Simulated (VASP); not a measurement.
# ReAu2 (P3m1) in VASP: settings compared

The runs below take ReAu2 through single point, with revPBE, r2SCAN.

Program: VASP 6.6.1. These are calculated values, not measurements. Logs are shortened: lines on timing, memory, paths and dates and some standing lists are left out, and cuts for length are marked.

## 1. The cell of the first run

The typed cell holds 3 atoms: a = 3.217 Å, b = 3.217 Å, c = 5.244 Å, α = 90.00°, β = 90.00°, γ = 120.00°.

## 2. Single point, revPBE

INCAR reads:

```
SYSTEM = ReAu2
PREC = Accurate
ENCUT = 520
EDIFF = 1E-6
ISMEAR = -1
SIGMA = 0.1
LREAL = .False.
LASPH = .True.
NELM = 80
ALGO = Normal
ISIF = 2
LWAVE = .False.
LCHARG = .True.
GGA = RE
LELF = .True.
LVHAR = .True.
NBANDS = 22
```

KPOINTS reads:

```
regular mesh
0
Gamma
  6 6 4
  0 0 0
```

POSCAR reads:

```
ReAu2
1.0
    3.2170500000      0.0000000000      0.0000000000
   -1.6085250000      2.7860530000      0.0000000000
    0.0000000000      0.0000000000      5.2436810000
Au Re
2 1
Direct
    0.3333300000      0.6666700000      0.2610000000
    0.6666700000      0.3333300000      0.7960000000
    0.0000000000      0.0000000000      0.0280000000
```

Potentials or basis: VASP PAW PBE potentials, release 64 (Au, Re).

The run is started by

```
$ cat potpaw_PBE.64/Au/POTCAR potpaw_PBE.64/Re/POTCAR > POTCAR
$ mpirun -np 1 vasp_std > vasp.out
```

OUTCAR:

```text
SYSTEM = ReAu2
   PREC = Accurate
   ENCUT = 520
   EDIFF = 1E-6
   ISMEAR = -1
   LREAL = .False.
   LASPH = .True.
   NELM = 80
   ISIF = 2
   GGA = RE

 ion  position               nearest neighbor table
   1  0.333  0.667  0.261-   3 2.22   3 2.22   3 2.22   2 3.07   2 3.07   2 3.07   2 3.36   2 3.36
                             2 3.36
   2  0.667  0.333  0.796-   3 2.22   3 2.22   3 2.22   1 3.07   1 3.07   1 3.07   1 3.36   1 3.36
                             1 3.36
   3  0.000  0.000  0.028-   2 2.22   2 2.22   2 2.22   1 2.22   1 2.22   1 2.22

  LATTYP: Found a hexagonal cell.
 ALAT       =     3.2170500000
 C/A-ratio  =     1.6299656518

  Lattice vectors:

 A1 = (   3.2170500000,   0.0000000000,   0.0000000000)
 A2 = (  -1.6085250000,   2.7860530000,   0.0000000000)
 A3 = (   0.0000000000,   0.0000000000,   5.2436810000)

Analysis of symmetry for initial positions (statically):
=====================================================================
 Subroutine PRICEL returns:
 Original cell was already a primitive cell.

 Routine SETGRP: Setting up the symmetry group for a
 hexagonal supercell.

 Subroutine GETGRP returns: Found  2 space group operations
 (whereof  2 operations were pure point group operations)
 out of a pool of 24 trial point group operations.

The static configuration has the point symmetry C_1h.

Analysis of symmetry for dynamics (positions and initial velocities):
=====================================================================
 Subroutine PRICEL returns:
 Original cell was already a primitive cell.

 Routine SETGRP: Setting up the symmetry group for a
 hexagonal supercell.

 Subroutine GETGRP returns: Found  2 space group operations
 (whereof  2 operations were pure point group operations)
 out of a pool of 24 trial point group operations.

The dynamic configuration has the point symmetry C_1h.

 Subroutine INISYM returns: Found  2 space group operations
 (whereof  2 operations are pure point group operations),
 and found     1 'primitive' translations

----------------------------------------------------------------------------------------

                                     Primitive cell

  volume of cell :      46.9984

  direct lattice vectors                    reciprocal lattice vectors
     3.217050000  0.000000000  0.000000000     0.310843785  0.179465358  0.000000000
    -1.608525000  2.786053000  0.000000000     0.000000000  0.358930717  0.000000000
     0.000000000  0.000000000  5.243681000     0.000000000  0.000000000  0.190705728

  length of vectors
     3.217050000  3.217055174  5.243681000     0.358931294  0.358930717  0.190705728

  position of ions in fractional coordinates (direct lattice)
     0.333330000  0.666670000  0.261000000
     0.666670000  0.333330000  0.796000000
     0.000000000  0.000000000  0.028000000

  ion indices of the primitive-cell ions
   primitive index   ion index
                 1           1
                 2           2
                 3           3

----------------------------------------------------------------------------------------

 KPOINTS: regular mesh

Automatic generation of k-mesh.
 Grid dimensions read from file:
 generate k-points for:    6    6    4

 Generating k-lattice:

  Cartesian coordinates                     Fractional coordinates (reciprocal lattice)
     0.051807298  0.029910893  0.000000000     0.166666667 -0.000000000  0.000000000
     0.000000000  0.059821786  0.000000000     0.000000000  0.166666667  0.000000000
     0.000000000  0.000000000  0.047676432     0.000000000  0.000000000  0.250000000

  Length of vectors
     0.059821882  0.059821786  0.047676432

  Shift w.r.t. Gamma in fractional coordinates (k-lattice)
     0.000000000  0.000000000  0.000000000

 Subroutine IBZKPT returns following result:
 ===========================================

 Found     47 irreducible k-points:

 Following reciprocal coordinates:
            Coordinates               Weight
  0.000000  0.000000  0.000000      1.000000
  0.166667 -0.000000  0.000000      4.000000
 -0.166667  0.166667  0.000000      2.000000
  0.333333 -0.000000  0.000000      4.000000
 -0.333333  0.333333  0.000000      2.000000
  0.500000 -0.000000  0.000000      2.000000
[... 16 lines left out ...]
  0.500000 -0.000000  0.250000      4.000000
  0.500000  0.500000  0.250000      2.000000
 [... further k-points ...]
   k-points           NKPTS =     47   k-points in BZ     NKDIM =     47   number of bands    NBANDS=     22
   number of dos      NEDOS =    301   number of ions     NIONS =      3
   total plane-waves  NPLWV =  23040
   dimension x,y,z NGX =    24 NGY =   24 NGZ =   40
   dimension x,y,z NGXF=    48 NGYF=   48 NGZF=   80
   ions per type =               2   1
   NGX,Y,Z   is equivalent  to a cutoff of  12.40, 12.40, 12.68 a.u.
   NGXF,Y,Z  is equivalent  to a cutoff of  24.80, 24.80, 25.36 a.u.
 SYSTEM =  ReAu2
   PREC   = accura    normal or accurate (medium, high low for compatibility)
   ISTART =      0    job   : 0-new  1-cont  2-samecut
   ICHARG =      2    charge: 1-file 2-atom 10-const
   ISPIN  =      1    spin polarized calculation?
   LNONCOLLINEAR =      F non collinear calculations
   LSORBIT =      F    spin-orbit coupling
   LASPH  =      T    aspherical Exc in radial PAW
   ENCUT  =  520.0 eV  38.22 Ry    6.18 a.u.   5.98  5.98  9.75*2*pi/ulx,y,z
   NELM   =     80;   NELMIN=  2; NELMDL= -5     # of ELM steps
   EDIFF  = 0.1E-05   stopping-criterion for ELM
   LREAL  =      F    real-space projection
   EDIFFG = 0.1E-04   stopping-criterion for IOM
   NSW    =      0    number of steps for IOM
   IBRION =     -1    ionic relax: 0-MD 1-quasi-New 2-CG
   NFREE  =      0    steps in history (QN), initial steepest desc. (CG)
   ISIF   =      2    stress and relaxation
   ISYM   =      2    0-nonsym 1-usesym 2-fastsym
   POTIM  = 0.5000    time-step for ionic-motion
   TEBEG  =    0.0;   TEEND  =   0.0 temperature during run
   PSTRESS=    0.0 pullay stress
   NELECT =      29.0000    total number of electrons
   NUPDOWN=      -1.0000    fix difference up-down
   EMIN   =  10.00;   EMAX   =-10.00  energy-range for DOS
   EFERMI =   0.00;   METHOD = LEGACY
   ISMEAR =    -1;   SIGMA  =   0.10  broadening in eV -4-tet -1-fermi 0-gaus
   EFERMI_NEDOS =   21; number of points for ismear=-14 and -15
   IALGO  =     38    algorithm
   IMIX   =      4    mixing-type and parameters
     AMIX     =   0.40;   BMIX     =  1.00
     AMIX_MAG =   1.60;   BMIX_MAG =  1.00
  volume/ion in A,a.u.               =      15.67       105.72
  Fermi-wavevector in a.u.,A,eV,Ry     =   1.393733  2.633774 26.429216  1.942493
  Thomas-Fermi vector in A             =   2.517351
   LORBIT       =      0    0 simple, 1 ext, 2 COOP (PROOUT), +10 PAW based schemes
   GGA     = RE    functional components
   LHFCALC =     F    Hartree Fock is set to
   AEXX    =    0.0000 exact exchange contribution
   IVDW    =     0    specifies the selected vdW correction
   LEPSILON=     F    determine dielectric tensor
   LRPA    =     F    only Hartree local field effects (RPA)
 non-spin polarized calculation
  energy-cutoff  :      520.00
  volume of cell :       47.00
 maximum number of plane-waves:      1290
   NGX = 11   NGY = 11   NGZ = 19

 number of electron      28.9999997 magnetization

 Free energy of the ion-electron system (eV)
  ---------------------------------------------------
  ext. energy  EPLUGINS =         0.00000000
  ---------------------------------------------------
  free energy    TOTEN  =        -5.35490440 eV

  energy without entropy =       -5.27310965  energy(sigma->0) =       -5.31400702

 E-fermi :  11.0366     XC(G=0): -12.8330

 val. band max:       10.9543947211   @ k =   0.3333  -0.0000   0.0000
 cond. band min:      11.0906402806   @ k =   0.1667  -0.0000   0.0000
 fundamental gap:      0.1362455596
 Fermi energy:        11.0366470262

 k-point     1 :       0.0000    0.0000    0.0000
  band No.  band energies     occupation
      1      -0.8138      2.00000
      2       1.1960      2.00000
      3       1.1960      2.00000
      4       1.8676      2.00000
      5       1.8810      2.00000
      6       1.8811      2.00000
[... 14 lines left out ...]
     21      24.6997      0.00000
     22      25.6956      0.00000

 k-point     2 :       0.1667   -0.0000    0.0000
  band No.  band energies     occupation
      1      -0.1347      2.00000
      2       1.2170      2.00000
      3       1.4154      2.00000
      4       1.4922      2.00000
      5       2.1627      2.00000
      6       2.3681      2.00000
[... 14 lines left out ...]
     21      23.0219      0.00000
     22      23.6885      0.00000

 k-point     3 :      -0.1667    0.1667    0.0000
  band No.  band energies     occupation
      1      -0.1346      2.00000
      2       1.2170      2.00000
      3       1.4154      2.00000
      4       1.4921      2.00000
      5       2.1626      2.00000
      6       2.3681      2.00000
[... 14 lines left out ...]
     21      23.0219      0.00000
     22      23.6886      0.00000

 k-point     4 :       0.3333   -0.0000    0.0000
  band No.  band energies     occupation
      1       0.4001      2.00000
      2       1.3659      2.00000
      3       1.9684      2.00000
      4       2.6375      2.00000
      5       2.9126      2.00000
      6       3.4915      2.00000
[... 14 lines left out ...]
     21      20.5288      0.00000
     22      22.0156      0.00000

 k-point     5 :      -0.3333    0.3333    0.0000
  band No.  band energies     occupation
      1       0.4002      2.00000
      2       1.3659      2.00000
      3       1.9685      2.00000
      4       2.6374      2.00000
      5       2.9126      2.00000
      6       3.4914      2.00000
[... 14 lines left out ...]
     21      20.5288      0.00000
     22      22.0157      0.00000

 k-point     6 :       0.5000   -0.0000    0.0000
  band No.  band energies     occupation
      1       0.1298      2.00000
      2       2.2489      2.00000
      3       2.3551      2.00000
      4       2.5959      2.00000
      5       3.8776      2.00000
      6       3.9736      2.00000
[... 14 lines left out ...]
     21      17.7259      0.00000
     22      21.3093      0.00000

 k-point     7 :       0.5000    0.5000    0.0000
  band No.  band energies     occupation
      1       0.1299      2.00000
      2       2.2489      2.00000
      3       2.3552      2.00000
      4       2.5959      2.00000
      5       3.8775      2.00000
      6       3.9736      2.00000
[... 324 lines left out ...]
      6       3.5128      2.00000
[... 14 lines left out ...]
     21      21.1220      0.00000
     22      21.7728      0.00000

 k-point    21 :      -0.3333    0.3333    0.2500
  band No.  band energies     occupation
      1       0.4221      2.00000
      2       1.5998      2.00000
      3       2.0493      2.00000
      4       2.3854      2.00000
      5       2.8354      2.00000
      6       3.5681      2.00000
[... 14 lines left out ...]
     21      19.4089      0.00000
     22      22.4107      0.00000

 k-point    22 :       0.3333   -0.3333    0.2500
  band No.  band energies     occupation
      1       0.4410      2.00000
      2       1.3108      2.00000
      3       1.8839      2.00000
      4       2.3398      2.00000
      5       2.8917      2.00000
      6       3.5127      2.00000
[... 14 lines left out ...]
     21      21.1221      0.00000
     22      21.7729      0.00000

 k-point    23 :       0.5000   -0.0000    0.2500
  band No.  band energies     occupation
      1       0.1767      2.00000
      2       2.0855      2.00000
      3       2.2730      2.00000
      4       2.6393      2.00000
      5       3.6790      2.00000
      6       4.0452      2.00000
[... 14 lines left out ...]
     21      18.6315      0.00000
     22      22.1016      0.00000

 k-point    24 :       0.5000    0.5000    0.2500
  band No.  band energies     occupation
      1       0.1768      2.00000
      2       2.0855      2.00000
      3       2.2731      2.00000
      4       2.6393      2.00000
      5       3.6790      2.00000
      6       4.0451      2.00000
[... 14 lines left out ...]
     21      18.6315      0.00000
     22      22.1016      0.00000

 [... further k-points ...]

------------------------ aborting loop because EDIFF is reached ----------------------------------------

  FORCE on cell =-STRESS in cart. coord.  units (eV):
  Direction    XX          YY          ZZ          XY          YZ          ZX
  --------------------------------------------------------------------------------------
  -------------------------------------------------------------------------------------
  Total       44.8807890     44.8796701     37.2387010     -0.0011357     -0.0007140      0.0012368
  in kB     1529.9865661   1529.9484222   1269.4677067     -0.0387166     -0.0243392      0.0421631
  external PRESSURE =    1443.1342317 kB  Pullay stress =       0.0000000 kB

 VOLUME and BASIS-vectors are now :
 -----------------------------------------------------------------------------
  energy-cutoff  :      520.00
  volume of cell :       47.00
      direct lattice vectors                 reciprocal lattice vectors
     3.217050000  0.000000000  0.000000000     0.310843785  0.179465358  0.000000000
    -1.608525000  2.786053000  0.000000000     0.000000000  0.358930717  0.000000000
     0.000000000  0.000000000  5.243681000     0.000000000  0.000000000  0.190705728

 POSITION                                       TOTAL-FORCE (eV/Angst)
 -----------------------------------------------------------------------------------
     -0.00002      1.85738      1.36860         0.000531     -0.000307     15.002205
      1.60854      0.92868      4.17397        -0.000538      0.000311    -15.118038
      0.00000      0.00000      0.14682         0.000007     -0.000004      0.115833
 -----------------------------------------------------------------------------------
    total drift:                               -0.000002      0.000001      0.000952

  FREE ENERGIE OF THE ION-ELECTRON SYSTEM (eV)
  ---------------------------------------------------
  free  energy   TOTEN  =        -5.3549043979 eV

  energy  without entropy=       -5.2731096495  energy(sigma->0) =       -5.31400702
```

Run time: 31 s. Hardware: 1 thread of AMD EPYC 9R45 (Zen 5), shared host; peak memory 0.16 GiB.

Results:

| Quantity | Value |
| --- | --- |
| Free energy | -5.3549 eV |
| Pressure | 144.3 GPa |
| Largest force | 15.118 eV/Å |
| Band gap on the k mesh | zero (an odd number of electrons rules out a gap without spin polarisation) |

Forces in eV/Å, atoms in the order of the input:
```
Au    0.001   0.000  15.002
Au   -0.001   0.000 -15.118
Re    0.000   0.000   0.116
```

Stress tensor (GPa, compression positive):
```
153.00   0.00   0.00
  0.00 152.99   0.00
  0.00   0.00 126.95
```

Levels at points of the mesh, in eV from the Fermi level:
| k point | band 11 | band 12 | band 13 | band 14 | band 15 | band 16 | band 17 | band 18 | band 19 | band 20 |
| --- | --- | --- | --- | --- | --- | --- | --- | --- | --- | --- |
| (0.00, 0.00, 0.00) | -5.73 | -4.04 | -1.89 | 0.44 | 0.44 | 2.47 | 2.47 | 2.66 | 9.58 | 13.43 |
| (0.50, 0.00, 0.00) | -5.52 | -3.92 | -2.81 | -1.89 | 0.84 | 1.19 | 1.71 | 2.29 | 3.26 | 5.89 |
| (0.50, 0.50, 0.00) | -5.52 | -3.92 | -2.81 | -1.89 | 0.84 | 1.19 | 1.71 | 2.29 | 3.26 | 5.89 |
| (0.00, 0.00, 0.50) | -5.93 | -5.93 | -0.26 | 0.50 | 0.50 | 2.85 | 2.85 | 6.53 | 8.09 | 9.33 |
| (0.50, 0.00, 0.50) | -5.69 | -4.54 | -2.38 | -2.00 | -0.62 | -0.20 | 1.68 | 2.57 | 3.71 | 7.75 |
| (0.50, 0.50, 0.50) | -5.69 | -4.54 | -2.38 | -2.00 | -0.62 | -0.20 | 1.68 | 2.57 | 3.71 | 7.75 |

Caveat: the k points lie up to 0.38 Å⁻¹ apart, too coarse for converged energies and pressures of a metal; the PAW data sets were made with another functional, which shifts forces and pressure a little; spin-orbit coupling is left out, which moves the levels of the heavy elements.

(Part 1 of 2 ends here.)

The gap in the log of VASP goes by the Fermi energy; the results here count the filled bands.